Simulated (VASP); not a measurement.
# SbAu (zincblende type) (F-43m) in VASP: notebook

SbAu (zincblende type) is run at these levels: PBE, LDA; tasks: electric field gradients.

Program: VASP 6.6.1. These are calculated values, not measurements. Logs are shortened: lines on timing, memory, paths and dates and some standing lists are left out, and cuts for length are marked.

## Step 1: The cell of the first run

It takes space group F-43m (No. 216, cubic). The conventional cell has a = 6.222 Å, b = 6.222 Å, c = 6.222 Å, α = 90.00°, β = 90.00°, γ = 90.00°. Within 3.6 Å of Au (site symmetry -43m) lie 4 Sb at 2.69 Å. Within 3.6 Å of Sb (site symmetry -43m) lie 4 Au at 2.69 Å.

## Step 2: Electric field gradients, PBE

Input file INCAR:

```
PREC = Accurate
ENCUT = 400
EDIFF = 1E-8
ISMEAR = -1
SIGMA = 0.08
LREAL = False
LASPH = True
NELM = 120
ALGO = Normal
ISIF = 2
LWAVE = False
LCHARG = False
GGA = PE
LEFG = True
NBANDS = 15
GGA_COMPAT = False
```

Input file KPOINTS:

```
regular mesh
0
Gamma
  10 10 10
```

Input file POSCAR:

```
SbAu
1.0
    0.0000000000      3.1108764887      3.1108764887
    3.1108764887      0.0000000000      3.1108764887
    3.1108764887      3.1108764887      0.0000000000
Au Sb
1 1
Direct
    0.0000000000      0.0000000000      0.0000000000
    0.2500000000      0.2500000000      0.2500000000
```

Potentials or basis: VASP PAW PBE potentials, release 64 (Au, Sb).

The run is started by

```sh
> cat potpaw_PBE.64/Au/POTCAR potpaw_PBE.64/Sb/POTCAR > POTCAR
> mpirun -np 1 vasp_std > vasp.out
```

OUTCAR:

```text
PREC = Accurate
   ENCUT = 400
   EDIFF = 1E-8
   ISMEAR = -1
   LREAL = False
   LASPH = True
   NELM = 120
   ISIF = 2
   GGA = PE

 ion  position               nearest neighbor table
   1  0.000  0.000  0.000-   2 2.69   2 2.69   2 2.69   2 2.69
   2  0.250  0.250  0.250-   1 2.69   1 2.69   1 2.69   1 2.69

  LATTYP: Found a face centered cubic cell.
 ALAT       =     6.2217529774

  Lattice vectors:

 A1 = (   0.0000000000,   3.1108764887,   3.1108764887)
 A2 = (   3.1108764887,   0.0000000000,   3.1108764887)
 A3 = (   3.1108764887,   3.1108764887,   0.0000000000)

Analysis of symmetry for initial positions (statically):
=====================================================================
 Subroutine PRICEL returns:
 Original cell was already a primitive cell.

 Routine SETGRP: Setting up the symmetry group for a
 face centered cubic supercell.

 Subroutine GETGRP returns: Found 24 space group operations
 (whereof 24 operations were pure point group operations)
 out of a pool of 48 trial point group operations.

The static configuration has the point symmetry T_d .

Analysis of symmetry for dynamics (positions and initial velocities):
=====================================================================
 Subroutine PRICEL returns:
 Original cell was already a primitive cell.

 Routine SETGRP: Setting up the symmetry group for a
 face centered cubic supercell.

 Subroutine GETGRP returns: Found 24 space group operations
 (whereof 24 operations were pure point group operations)
 out of a pool of 48 trial point group operations.

The dynamic configuration has the point symmetry T_d .

 Subroutine INISYM returns: Found 24 space group operations
 (whereof 24 operations are pure point group operations),
 and found     1 'primitive' translations

----------------------------------------------------------------------------------------

                                     Primitive cell

  volume of cell :      60.2113

  direct lattice vectors                    reciprocal lattice vectors
     0.000000000  3.110876489  3.110876489    -0.160726407  0.160726407  0.160726407
     3.110876489  0.000000000  3.110876489     0.160726407 -0.160726407  0.160726407
     3.110876489  3.110876489  0.000000000     0.160726407  0.160726407 -0.160726407

  length of vectors
     4.399443721  4.399443721  4.399443721     0.278386303  0.278386303  0.278386303

  position of ions in fractional coordinates (direct lattice)
     0.000000000  0.000000000  0.000000000
     0.250000000  0.250000000  0.250000000

  ion indices of the primitive-cell ions
   primitive index   ion index
                 1           1
                 2           2

----------------------------------------------------------------------------------------

 KPOINTS: regular mesh

Automatic generation of k-mesh.
 Grid dimensions read from file:
 generate k-points for:   10   10   10

 Generating k-lattice:

  Cartesian coordinates                     Fractional coordinates (reciprocal lattice)
    -0.016072641  0.016072641  0.016072641     0.100000000  0.000000000  0.000000000
     0.016072641 -0.016072641  0.016072641     0.000000000  0.100000000  0.000000000
     0.016072641  0.016072641 -0.016072641     0.000000000  0.000000000  0.100000000

  Length of vectors
     0.027838630  0.027838630  0.027838630

  Shift w.r.t. Gamma in fractional coordinates (k-lattice)
     0.000000000  0.000000000  0.000000000

 Subroutine IBZKPT returns following result:
 ===========================================

 Found     47 irreducible k-points:

 Following reciprocal coordinates:
            Coordinates               Weight
  0.000000  0.000000  0.000000      1.000000
  0.100000  0.000000  0.000000      8.000000
  0.200000  0.000000  0.000000      8.000000
  0.300000  0.000000  0.000000      8.000000
  0.400000  0.000000  0.000000      8.000000
  0.500000  0.000000  0.000000      4.000000
[... 16 lines left out ...]
  0.300000  0.300000  0.000000      6.000000
  0.400000  0.300000  0.000000     24.000000
 [... further k-points ...]
   k-points           NKPTS =     47   k-points in BZ     NKDIM =     47   number of bands    NBANDS=     15
   number of dos      NEDOS =    301   number of ions     NIONS =      2
   total plane-waves  NPLWV =  27000
   dimension x,y,z NGX =    30 NGY =   30 NGZ =   30
   dimension x,y,z NGXF=    60 NGYF=   60 NGZF=   60
   ions per type =               1   1
   NGX,Y,Z   is equivalent  to a cutoff of  11.34, 11.34, 11.34 a.u.
   NGXF,Y,Z  is equivalent  to a cutoff of  22.67, 22.67, 22.67 a.u.
 SYSTEM =  unknown system
   PREC   = accura    normal or accurate (medium, high low for compatibility)
   ISTART =      0    job   : 0-new  1-cont  2-samecut
   ICHARG =      2    charge: 1-file 2-atom 10-const
   ISPIN  =      1    spin polarized calculation?
   LNONCOLLINEAR =      F non collinear calculations
   LSORBIT =      F    spin-orbit coupling
   LASPH  =      T    aspherical Exc in radial PAW
   ENCUT  =  400.0 eV  29.40 Ry    5.42 a.u.   7.17  7.17  7.17*2*pi/ulx,y,z
   NELM   =    120;   NELMIN=  2; NELMDL= -5     # of ELM steps
   EDIFF  = 0.1E-07   stopping-criterion for ELM
   LREAL  =      F    real-space projection
   EDIFFG = 0.1E-06   stopping-criterion for IOM
   NSW    =      0    number of steps for IOM
   IBRION =     -1    ionic relax: 0-MD 1-quasi-New 2-CG
   NFREE  =      0    steps in history (QN), initial steepest desc. (CG)
   ISIF   =      2    stress and relaxation
   ISYM   =      2    0-nonsym 1-usesym 2-fastsym
   POTIM  = 0.5000    time-step for ionic-motion
   TEBEG  =    0.0;   TEEND  =   0.0 temperature during run
   PSTRESS=    0.0 pullay stress
   NELECT =      16.0000    total number of electrons
   NUPDOWN=      -1.0000    fix difference up-down
   EMIN   =  10.00;   EMAX   =-10.00  energy-range for DOS
   EFERMI =   0.00;   METHOD = LEGACY
   ISMEAR =    -1;   SIGMA  =   0.08  broadening in eV -4-tet -1-fermi 0-gaus
   EFERMI_NEDOS =   21; number of points for ismear=-14 and -15
   IALGO  =     38    algorithm
   IMIX   =      4    mixing-type and parameters
     AMIX     =   0.40;   BMIX     =  1.00
     AMIX_MAG =   1.60;   BMIX_MAG =  1.00
  volume/ion in A,a.u.               =      30.11       203.16
  Fermi-wavevector in a.u.,A,eV,Ry     =   1.052500  1.988936 15.071936  1.107756
  Thomas-Fermi vector in A             =   2.187585
   LORBIT       =      0    0 simple, 1 ext, 2 COOP (PROOUT), +10 PAW based schemes
   GGA     = PE    functional components
   LHFCALC =     F    Hartree Fock is set to
   AEXX    =    0.0000 exact exchange contribution
   IVDW    =     0    specifies the selected vdW correction
   LEPSILON=     F    determine dielectric tensor
   LRPA    =     F    only Hartree local field effects (RPA)
 non-spin polarized calculation
  energy-cutoff  :      400.00
  volume of cell :       60.21
 maximum number of plane-waves:      1109
 NGX is ok and might be reduce to    30

 number of electron      16.0000005 magnetization

 Free energy of the ion-electron system (eV)
  ---------------------------------------------------
  ext. energy  EPLUGINS =         0.00000000
  ---------------------------------------------------
  free energy    TOTEN  =        -7.14906117 eV

  energy without entropy =       -7.11915765  energy(sigma->0) =       -7.13410941

 E-fermi :   4.9301     XC(G=0):  -9.3135

 val. band max:        4.9282276522   @ k =   0.5000   0.3000   0.1000
 cond. band min:       4.9443405751   @ k =   0.2000   0.1000   0.0000
 fundamental gap:      0.0161129228
 Fermi energy:         4.9300525052

 k-point     1 :       0.0000    0.0000    0.0000
  band No.  band energies     occupation
      1      -5.6821      2.00000
      2      -0.2126      2.00000
      3      -0.2126      2.00000
      4      -0.2126      2.00000
      5       0.7617      2.00000
      6       0.7617      2.00000
      7       7.1145      0.00000
      8       7.6069      0.00000
      9       7.6069      0.00000
     10       7.6069      0.00000
     11      10.4112      0.00000
     12      10.4112      0.00000
     13      10.4112      0.00000
     14      12.4743      0.00000
[... 401 lines left out ...]
      2      -0.4905      2.00000
      3       0.2417      2.00000
      4       0.2434      2.00000
      5       0.7334      2.00000
      6       0.8483      2.00000
      7       2.6443      2.00000
      8       4.4538      1.99482
      9       4.6916      1.90337
     10       8.7422      0.00000
     11       9.5565      0.00000
     12      13.2495      0.00000
     13      14.0287      0.00000
     14      15.3308      0.00000
     15      16.4430      0.00000

 [... further k-points ...]

------------------------ aborting loop because EDIFF is reached ----------------------------------------

  FORCE on cell =-STRESS in cart. coord.  units (eV):
  Direction    XX          YY          ZZ          XY          YZ          ZX
  --------------------------------------------------------------------------------------
  -------------------------------------------------------------------------------------
  Total       -0.0996564     -0.0996564     -0.0996564      0.0000000     -0.0000000     -0.0000000
  in kB       -2.6517803     -2.6517803     -2.6517803      0.0000000     -0.0000000     -0.0000000
  external PRESSURE =      -2.6517803 kB  Pullay stress =       0.0000000 kB

 VOLUME and BASIS-vectors are now :
 -----------------------------------------------------------------------------
  energy-cutoff  :      400.00
  volume of cell :       60.21
      direct lattice vectors                 reciprocal lattice vectors
     0.000000000  3.110876489  3.110876489    -0.160726407  0.160726407  0.160726407
     3.110876489  0.000000000  3.110876489     0.160726407 -0.160726407  0.160726407
     3.110876489  3.110876489  0.000000000     0.160726407  0.160726407 -0.160726407

 POSITION                                       TOTAL-FORCE (eV/Angst)
 -----------------------------------------------------------------------------------
      0.00000      0.00000      0.00000         0.000000      0.000000      0.000000
      1.55544      1.55544      1.55544        -0.000000     -0.000000     -0.000000
 -----------------------------------------------------------------------------------
    total drift:                                0.000000      0.000000      0.000000

  FREE ENERGIE OF THE ION-ELECTRON SYSTEM (eV)
  ---------------------------------------------------
  free  energy   TOTEN  =        -7.1490611741 eV

  energy  without entropy=       -7.1191576537  energy(sigma->0) =       -7.13410941

 Electric field gradients (V/A^2)
---------------------------------------------------------------------
 ion       V_xx      V_yy      V_zz      V_xy      V_xz      V_yz
---------------------------------------------------------------------
   1      -0.000    -0.000    -0.000     0.001     0.001     0.001
   2      -0.000     0.000    -0.000     0.000     0.000     0.000
---------------------------------------------------------------------

 Electric field gradients after diagonalization (V/A^2)
 (convention: |V_zz| > |V_xx| > |V_yy|)
----------------------------------------------------------------------
 ion       V_xx      V_yy      V_zz     asymmetry (V_yy - V_xx)/ V_zz
----------------------------------------------------------------------
   1      -0.001    -0.001     0.002       0.000
   2      -0.000    -0.000     0.000       0.000
----------------------------------------------------------------------

           NMR quadrupolar parameters

 Cq : quadrupolar parameter    Cq=e*Q*V_zz/h
 eta: asymmetry parameters     (V_yy - V_xx)/ V_zz
 Q  : nuclear electric quadrupole moment in mb (millibarn)
----------------------------------------------------------------------
 ion       Cq(MHz)       eta       Q (mb)
----------------------------------------------------------------------
   1       0.000       0.000       1.000
   2       0.000       0.000       1.000
----------------------------------------------------------------------
```

Wall time 44 s (1 thread of Intel Xeon 8481C, shared host); peak memory 0.18 GiB.

Results:

```
Free energy                             : -7.1491 eV
Pressure                                : -0.3 GPa
Band gap on the k mesh                  : zero (bands 8 and 9 overlap by 3.66 eV)
Largest electric field gradient by atom : under 0.05 V/Å² on every atom
```

Levels at points of the mesh, in eV from the Fermi level:
| k point | band 6 | band 7 | band 8 | band 9 | band 10 | band 11 |
| --- | --- | --- | --- | --- | --- | --- |
| (0.00, 0.00, 0.00) | -4.17 | 2.18 | 2.68 | 2.68 | 2.68 | 5.48 |
| (0.50, 0.00, 0.00) | -4.12 | -3.77 | 1.06 | 1.06 | 2.85 | 6.51 |
| (0.50, 0.50, 0.00) | -3.69 | -3.57 | -0.88 | -0.88 | 3.66 | 3.84 |

Caveat: spin-orbit coupling is left out, which moves the levels of the heavy elements.

## Step 3: Electric field gradients, LDA

Input file INCAR:

```
PREC = Accurate ; ENCUT = 520
EDIFF = 1E-8 ; ISMEAR = -1
SIGMA = 0.08 ; LREAL = F
LASPH = T ; NELM = 60
ALGO = Normal ; ISIF = 2
LWAVE = F ; LCHARG = F
GGA = CA ; LEFG = T
NBANDS = 15
```

Input file KPOINTS:

```
Automatic mesh
0
Gamma
  10 10 10
```

POSCAR is that of step 2.

Potentials or basis: VASP PAW LDA potentials, release 64 (Au, Sb).

The run is started by

```sh
> cat potpaw_LDA.64/Au/POTCAR potpaw_LDA.64/Sb/POTCAR > POTCAR
> mpirun -np 1 vasp_std > vasp.out
```

OUTCAR:

```text
PREC = Accurate
   ENCUT = 520
   EDIFF = 1E-8
   ISMEAR = -1
   LREAL = F
   LASPH = T
   NELM = 60
   ISIF = 2
   GGA = CA

 ion  position               nearest neighbor table
   1  0.000  0.000  0.000-   2 2.69   2 2.69   2 2.69   2 2.69
   2  0.250  0.250  0.250-   1 2.69   1 2.69   1 2.69   1 2.69

  LATTYP: Found a face centered cubic cell.
 ALAT       =     6.2217529774

  Lattice vectors:

 A1 = (   0.0000000000,   3.1108764887,   3.1108764887)
 A2 = (   3.1108764887,   0.0000000000,   3.1108764887)
 A3 = (   3.1108764887,   3.1108764887,   0.0000000000)

Analysis of symmetry for initial positions (statically):
=====================================================================
 Subroutine PRICEL returns:
 Original cell was already a primitive cell.

 Routine SETGRP: Setting up the symmetry group for a
 face centered cubic supercell.

[... 619 lines left out ...]
  energy-cutoff  :      520.00
  volume of cell :       60.21
      direct lattice vectors                 reciprocal lattice vectors
     0.000000000  3.110876489  3.110876489    -0.160726407  0.160726407  0.160726407
     3.110876489  0.000000000  3.110876489     0.160726407 -0.160726407  0.160726407
     3.110876489  3.110876489  0.000000000     0.160726407  0.160726407 -0.160726407

 POSITION                                       TOTAL-FORCE (eV/Angst)
 -----------------------------------------------------------------------------------
      0.00000      0.00000      0.00000        -0.000000      0.000000     -0.000000
      1.55544      1.55544      1.55544         0.000000     -0.000000      0.000000
 -----------------------------------------------------------------------------------
    total drift:                               -0.000000     -0.000000     -0.000000

  FREE ENERGIE OF THE ION-ELECTRON SYSTEM (eV)
  ---------------------------------------------------
  free  energy   TOTEN  =        -8.8200666746 eV

  energy  without entropy=       -8.7902057888  energy(sigma->0) =       -8.80513623

 Electric field gradients (V/A^2)
---------------------------------------------------------------------
 ion       V_xx      V_yy      V_zz      V_xy      V_xz      V_yz
---------------------------------------------------------------------
   1      -0.000     0.000    -0.000    -0.000    -0.000    -0.000
   2       0.000    -0.000     0.000     0.000     0.000     0.000
---------------------------------------------------------------------

 Electric field gradients after diagonalization (V/A^2)
 (convention: |V_zz| > |V_xx| > |V_yy|)
----------------------------------------------------------------------
 ion       V_xx      V_yy      V_zz     asymmetry (V_yy - V_xx)/ V_zz
----------------------------------------------------------------------
   1       0.000     0.000    -0.001       0.000
   2      -0.000    -0.000     0.000       0.000
----------------------------------------------------------------------

           NMR quadrupolar parameters

 Cq : quadrupolar parameter    Cq=e*Q*V_zz/h
 eta: asymmetry parameters     (V_yy - V_xx)/ V_zz
 Q  : nuclear electric quadrupole moment in mb (millibarn)
----------------------------------------------------------------------
 ion       Cq(MHz)       eta       Q (mb)
----------------------------------------------------------------------
   1      -0.000       0.000       1.000
   2       0.000       0.000       1.000
----------------------------------------------------------------------
```

OSZICAR:

```text
N       E                     dE             d eps       ncg     rms          rms(c)
DAV:   1     0.748413852014E+02    0.74841E+02   -0.63975E+03  1418   0.892E+02
DAV:   2    -0.711828141639E+01   -0.81960E+02   -0.74627E+02  1711   0.179E+02
DAV:   3    -0.938422721633E+01   -0.22659E+01   -0.22489E+01  1760   0.319E+01
DAV:   4    -0.940045973214E+01   -0.16233E-01   -0.16231E-01  1720   0.304E+00
DAV:   5    -0.940074354218E+01   -0.28381E-03   -0.28380E-03  1816   0.386E-01    0.642E+00
DAV:   6    -0.887157950358E+01    0.52916E+00   -0.23650E+00  1536   0.142E+01    0.441E+00
DAV:   7    -0.883484576756E+01    0.36734E-01   -0.98796E-02  1487   0.310E+00    0.244E+00
DAV:   8    -0.882090781922E+01    0.13938E-01   -0.23543E-02  1585   0.815E-01    0.192E-01
DAV:   9    -0.882015677774E+01    0.75104E-03   -0.20526E-03  1669   0.411E-01    0.169E-01
DAV:  10    -0.882007710071E+01    0.79677E-04   -0.27188E-04  1613   0.956E-02    0.384E-02
DAV:  11    -0.882006869415E+01    0.84066E-05   -0.68506E-05  1592   0.654E-02    0.170E-02
DAV:  12    -0.882006675572E+01    0.19384E-05   -0.77884E-06  1571   0.226E-02    0.113E-02
DAV:  13    -0.882006667261E+01    0.83112E-07   -0.74009E-07  1802   0.466E-03    0.371E-03
DAV:  14    -0.882006667459E+01   -0.19793E-08   -0.16878E-08  1601   0.920E-04
   1 F= -.88200667E+01 E0= -.88051362E+01  d E =-.298609E-01
```

stdout:

```text
POSCAR found type information on POSCAR AuSb
 POSCAR found :  2 types and       2 ions
 scaLAPACK will be used
 LDA part: xc-table for (Slater(with rela. corr.)+CA(PZ))
 , standard interpolation
 POSCAR, INCAR and KPOINTS ok, starting setup
 FFT: planning ... GRIDC
 FFT: planning ... GRID_SOFT
 FFT: planning ... GRID
 WAVECAR not read
 entering main loop
ion   1

ion   2
```

Run time: 55 s. Hardware: 1 thread of Intel Xeon 8481C, shared host; peak memory 0.2 GiB.

What came out:

| Property | Result |
| --- | --- |
| Free energy | -8.8201 eV |
| Pressure | -4.9 GPa |
| Band gap on the k mesh | zero (bands 8 and 9 overlap by 3.66 eV) |
| Largest electric field gradient by atom | under 0.05 V/Å² on every atom |

Caveat: the cell stands under tension; spin-orbit coupling is left out, which moves the levels of the heavy elements.
